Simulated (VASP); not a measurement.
Here is a VASP 6.6.1 calculation.

File INCAR:

```
SYSTEM = Ir2Au
ALGO = Normal
EDIFF = 1E-6
ENCUT = 500
GGA = PE
GGA_COMPAT = .False.
ISIF = 2
ISMEAR = 0
LASPH = .True.
LCHARG = .True.
LELF = .True.
LREAL = .False.
LVHAR = .True.
LWAVE = .False.
NBANDS = 22
NELM = 120
PREC = Accurate
SIGMA = 0.1
```

KPOINTS

```
k-points
0
Gamma
  14 14 14
  0 0 0
```

The input POSCAR:

```
Ir2Au
1.0
    0.0000000000      3.0161359749      3.0161359749
    3.0161359749      0.0000000000      3.0161359749
    3.0161359749      3.0161359749      0.0000000000
Ir Au
2 1
Direct
    0.2500000000      0.2500000000      0.2500000000
    0.7500000000      0.7500000000      0.7500000000
    0.0000000000      0.0000000000      0.0000000000
```

Potentials or basis: VASP PAW PBE potentials, release 64 (Ir, Au).

Command:

```console
$ cat potpaw_PBE.64/Ir/POTCAR potpaw_PBE.64/Au/POTCAR > POTCAR
$ mpirun -np 1 vasp_std > vasp.out
```

Task: Estimate the pressure.

Result: -0.2 GPa.

Task: Predict the band gap on the k mesh.

Result: Zero (an odd number of electrons rules out a gap without spin polarisation).

Caveat: spin-orbit coupling is left out, which moves the levels of the heavy elements.

Cost: the PBE single point behind this (3 atoms in its input) took 86 s of wall time on one MPI rank of Intel Xeon 8481C. The host was shared with other jobs, which can slow a run.
